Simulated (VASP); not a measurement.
A run of VASP 6.6.1 is set up as follows.

The input POSCAR:

```
GaSb
1.0
    0.0000000000      3.0654794311      3.0654794311
    3.0654794311      0.0000000000      3.0654794311
    3.0654794311      3.0654794311      0.0000000000
Ga Sb
1 1
Direct
    0.0000000000      0.0000000000      0.0000000000
    0.7500000000      0.7500000000      0.7500000000
```

File INCAR.step1:

```
PREC     = Accurate       # precision mode
ENCUT    = 550            # plane-wave cutoff, eV
ISMEAR   = 0              # smearing method
SIGMA    = 0.1            # smearing width, eV
LREAL    = F              # projectors in reciprocal space
LASPH    = T              # aspherical terms in the spheres
NELM     = 120            # most SCF steps
NBANDS   = 16             # bands
GGA      = PE             # functional
ALGO     = Normal         # electronic algorithm
EDIFF    = 1E-5           # SCF threshold, eV
LWAVE    = T              # write WAVECAR
LCHARG   = F              # write CHGCAR
GGA_COMPAT= F
```

Contents of INCAR.step2:

```
PREC     = Accurate       # precision mode
ENCUT    = 550            # plane-wave cutoff, eV
EDIFF    = 1E-6           # SCF threshold, eV
ISMEAR   = 0              # smearing method
SIGMA    = 0.1            # smearing width, eV
LREAL    = F              # projectors in reciprocal space
LASPH    = T              # aspherical terms in the spheres
NELM     = 120            # most SCF steps
ALGO     = Normal         # electronic algorithm
ISIF     = 2              # what is computed and relaxed
LWAVE    = F              # write WAVECAR
LCHARG   = F              # write CHGCAR
METAGGA  = R2SCAN         # meta-GGA
LMIXTAU  = T            
NBANDS   = 16             # bands
ISTART   = 1            
GGA_COMPAT= F
```

The input KPOINTS:

```
regular mesh
0
Gamma
  16 16 16
```

Potentials or basis: VASP PAW PBE potentials, release 64 (Ga_d, Sb).

The run is started by

```sh
$ cat potpaw_PBE.64/Ga_d/POTCAR potpaw_PBE.64/Sb/POTCAR > POTCAR
$ cp INCAR.step1 INCAR
$ mpirun -np 1 vasp_std > vasp.out
$ cp INCAR.step2 INCAR
$ mpirun -np 1 vasp_std > vasp.out
```

(1) Estimate the pressure.

(2) Estimate the band gap on the k mesh.

Answers

(1) 0.1 GPa.

(2) 0.40 eV.

Caveat: semilocal functionals underestimate gaps, and a narrow one can read as zero; the PAW data sets were made with another functional, which shifts forces and pressure a little; spin-orbit coupling is left out, which moves the levels of the heavy elements.

The r2SCAN single point behind this (2 atoms in its input) took 9.3 min of wall time on one MPI rank of Intel Xeon (Emerald Rapids). The host was shared with other jobs, which can slow a run.
